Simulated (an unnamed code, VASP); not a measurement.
**MgH2: VASP beside the unnamed code**

File INCAR:

```
SYSTEM = MgH2
ALGO = Normal ; EDIFF = 1E-7
EDIFFG = -0.0325 ; ENCUT = 600
GGA = PE ; GGA_COMPAT = .FALSE.
IBRION = 2 ; ISIF = 3
ISMEAR = 0 ; LASPH = .TRUE.
LCHARG = .FALSE. ; LREAL = .FALSE.
LWAVE = .FALSE. ; NELM = 120
NELMIN = 4 ; NSW = 90
PREC = Accurate ; SIGMA = 0.1
```

KPOINTS

```
k-points
0
G
  8 8 8
  0 0 0
```

File POSCAR:

```
MgH2
1.0
    0.0000000000      2.2626263952      2.2626263952
    2.2626263952      0.0000000000      2.2626263952
    2.2626263952      2.2626263952      0.0000000000
Mg H
1 2
Direct
    0.0000000000      0.0000000000      0.0000000000
    0.2500000000      0.2500000000      0.2500000000
    0.7500000000      0.7500000000      0.7500000000
```

Input for the unnamed code:

```yaml
crystal:
  lattice:
    - [0.0, 2.2626263952, 2.2626263952]
    - [2.2626263952, 0.0, 2.2626263952]
    - [2.2626263952, 2.2626263952, 0.0]
  atoms:
    - { symbol: Mg, position: [0.0, 0.0, 0.0] }
    - { symbol: H, position: [0.25, 0.25, 0.25] }
    - { symbol: H, position: [0.75, 0.75, 0.75] }
basis:
  ecutwfc: 420
kpoints:
  mp_grid: { grid: [8, 8, 8] }
hamiltonian:
  xc: pbe
scf:
  occupations: { method: gaussian, width: 0.1 }
output:
  forces: true
  stress: true
  eigenvalues: true
relax:
  adjacent_minimum: "off"
  f_tol: 0.0325
  max_steps: 70
  cell: { stress_tol: 0.24 }
```

Alike in both runs: task relaxation of cell and atoms; functional PBE; k mesh 8 × 8 × 8; occupations gaussian, width 0.1 eV; no spin polarisation.

|  | VASP | unnamed code |
| --- | --- | --- |
| version | VASP 6.6.1 | unnamed code |
| potentials or method | VASP PAW PBE potentials, release 64 (Mg, H), cutoff 600 eV | scalar-relativistic, plane waves, PAW |
| valence electrons in the cell | 4 | 12 |

|  | VASP | unnamed code | unnamed code less VASP |
| --- | --- | --- | --- |
| gap on the k mesh at the Fermi level, each at its own relaxed structure (eV) | none | none | - |
| relaxed volume (Å³/atom) | 8.92 | 8.93 | +0.009 |
| relaxed cell length with the largest relative difference (Å) | 3.357 | 3.358 | +0.0011 |

A gap of «none» marks a metal or a gap that the smearing closes. VASP's potentials hold 4 valence electrons a cell and the unnamed code's 12, so a difference there can come from the potentials and not from the codes.

Noted on VASP's run: the volume moved by over 15 %.

Time and hardware:

|  | VASP | unnamed code |
| --- | --- | --- |
| wall time | not given | 1.4 s |
| run on | 1 core | 2 threads |
| processor | AMD EPYC 9R45 (Zen 5) | Arm Neoverse V2 |
| launch command | `mpirun -np 1 vasp_std > vasp.out` | `dft run input.yaml --threads 2 --pin off --max-ram 5120MiB --backend cpu --events-out ev --progress --plain --runs-dir out` |

Each run was timed once on a shared host, so it is rough. The unnamed code's time covers its whole relaxation, of 4 steps. The unnamed code was a development build.
